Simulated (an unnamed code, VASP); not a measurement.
# Two plane-wave programs on Cl

File INCAR:

```
SYSTEM = Cl
  PREC = Accurate
  ENCUT = 600
  EDIFF = 1E-6
  ISMEAR = -1
  SIGMA = 0.05
  LREAL = .FALSE.
  LASPH = .TRUE.
  NELM = 60
  ALGO = Normal
  ISIF = 3
  LWAVE = .FALSE.
  LCHARG = .FALSE.
  GGA = PE
  IBRION = 2
  NSW = 100
  EDIFFG = -0.005
```

The input KPOINTS:

```
regular mesh
0
G
  18 18 18
  0 0 0
```

The input POSCAR:

```
Cl
1.0
    2.2322827293      0.0000000000      0.0000000000
    0.0000000000      2.2322827293      0.0000000000
    0.0000000000      0.0000000000      2.2322827293
Cl
1
Direct
    0.0000000000      0.0000000000      0.0000000000
```

Input for the unnamed code:

```yaml
crystal:
  lattice:
    - [2.2322827293, 0.0, 0.0]
    - [0.0, 2.2322827293, 0.0]
    - [0.0, 0.0, 2.2322827293]
  atoms:
    - { symbol: Cl, position: [0.0, 0.0, 0.0] }
kpoints:
  mp_grid: { grid: [18, 18, 18] }
scf:
  occupations: { method: fermi_dirac, width: 0.05 }
hamiltonian:
  xc: pbe
  pseudopotentials: { kind: paw }
output:
  forces: true
  stress: true
relax:
  f_tol: 0.005
  max_steps: 80
  cell: {}
```

Alike in both runs: task relaxation of cell and atoms; functional PBE; k mesh 18 × 18 × 18; occupations fermi-dirac, width 0.05 eV; no spin polarisation.

|  | VASP | unnamed code |
| --- | --- | --- |
| version | VASP 6.6.1 | unnamed code |
| potentials or method | VASP PAW PBE potentials, release 64 (Cl) | PAW with the unnamed code's default frozen-core files, scalar-relativistic |
| plane-wave cutoff (eV) | 600 | 420 |
| valence electrons in the cell | 7 | 7 |

VASP gave:

```
relaxed volume (Å³/atom)                                                      : 23.39
relaxed length of the cell vector where the two differ most in proportion (Å) : 2.860
```

Estimate the unnamed code's values.

relaxed volume (Å³/atom): 23.40; relaxed length of the cell vector where the two differ most in proportion (Å): 2.860.

Noted on VASP's run: the volume moved by over 15 %.
